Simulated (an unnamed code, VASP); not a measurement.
## C: VASP beside the unnamed code

File INCAR:

```
SYSTEM = C
PREC = Accurate
ENCUT = 520
EDIFF = 1E-7
ISMEAR = 0
SIGMA = 0.1
LREAL = .FALSE.
LASPH = .TRUE.
NELM = 100
ALGO = Normal
ISIF = 2
LWAVE = .FALSE.
LCHARG = .FALSE.
LDIPOL = .TRUE.
IDIPOL = 3
DIPOL = 0.5 0.5 0.500
GGA = PS
NBANDS = 36
```

KPOINTS

```
Automatic mesh
0
G
  14 4 1
  0 0 0
```

The input POSCAR:

```
C
1.0
    2.4588140218      0.0000000000      0.0000000000
    0.0000000000      9.5276863356      0.0000000000
    0.0000000000      0.0000000000     25.1590719406
C
12
Direct
    0.0000000000      0.1332006842      0.2981032058
    0.5000000000      0.1665008552      0.3233403051
    0.5000000000      0.2331011973      0.3738145036
    0.0000000000      0.2664013684      0.3990516029
    0.0000000000      0.3330017104      0.4495258014
    0.5000000000      0.3663018815      0.4747629007
    0.5000000000      0.4329022236      0.5252370993
    0.0000000000      0.4662023946      0.5504741986
    0.0000000000      0.5328027367      0.6009483971
    0.5000000000      0.5661029078      0.6261854964
    0.5000000000      0.6327032498      0.6766596949
    0.0000000000      0.6660034209      0.7018967942
```

Input for the unnamed code:

```yaml
crystal:
  lattice:
    - [2.4588140218, 0.0, 0.0]
    - [0.0, 9.5276863356, 0.0]
    - [0.0, 0.0, 25.1590719406]
  atoms:
    - { symbol: C, position: [0.0, 0.1332006842, 0.2981032058] }
    - { symbol: C, position: [0.5, 0.1665008552, 0.3233403051] }
    - { symbol: C, position: [0.5, 0.2331011973, 0.3738145036] }
    - { symbol: C, position: [0.0, 0.2664013684, 0.3990516029] }
    - { symbol: C, position: [0.0, 0.3330017104, 0.4495258014] }
    - { symbol: C, position: [0.5, 0.3663018815, 0.4747629007] }
    - { symbol: C, position: [0.5, 0.4329022236, 0.5252370993] }
    - { symbol: C, position: [0.0, 0.4662023946, 0.5504741986] }
    - { symbol: C, position: [0.0, 0.5328027367, 0.6009483971] }
    - { symbol: C, position: [0.5, 0.5661029078, 0.6261854964] }
    - { symbol: C, position: [0.5, 0.6327032498, 0.6766596949] }
    - { symbol: C, position: [0.0, 0.6660034209, 0.7018967942] }
basis:
  ecutwfc: 420
kpoints:
  mp_grid: { grid: [14, 4, 1] }
hamiltonian:
  xc: pbesol
scf:
  occupations: { method: gaussian, width: 0.1 }
output:
  forces: true
  stress: true
  eigenvalues: true
  write_density: true
  write_potential: true
  elf: true
  volumetric_format: npy
efield:
  axis: 3
  dipole_correction: true
  ramp_width: 0.04
```

Alike in both runs: task single point; functional PBEsol; k mesh 14 × 4 × 1; occupations gaussian, width 0.1 eV; no spin polarisation.

|  | VASP | unnamed code |
| --- | --- | --- |
| version | VASP 6.6.1 | unnamed code |
| potentials or method | VASP PAW PBE potentials, release 64 (C) | scalar-relativistic, plane waves, PAW |
| plane-wave cutoff (eV) | 520 | 420 |
| valence electrons in the cell | 48 | 48 |

The unnamed code gave:

| Item | Value |
| --- | --- |
| gap on the k mesh at the Fermi level (eV) | none |
| rms of the force components (eV/Å) | 0.810 |

Problem. Which values does VASP return?

Solution. gap on the k mesh at the Fermi level (eV): none; rms of the force components (eV/Å): 0.803.

VASP's potentials were made for PBE, not for PBEsol. Atom by atom the forces differ by 0.015 eV/Å (rms over components). A gap of «none» marks a metal or a gap that the smearing closes. The unnamed code's warnings: xc potential rough in thin density.

Run times:

- unnamed code: 182 s of wall time on 1 thread of an Intel Xeon at 2.5 GHz (Skylake/Cascade Lake), started by `dft run input.yaml --threads 1 --pin off --max-ram 2560MiB --backend cpu --events-out ev --progress --plain --runs-dir out`.

Each time is that of a single run on a host shared with other jobs, which can slow it. A time includes anything else that the run computed. The unnamed code was a development build. These times show the scale of the cost.
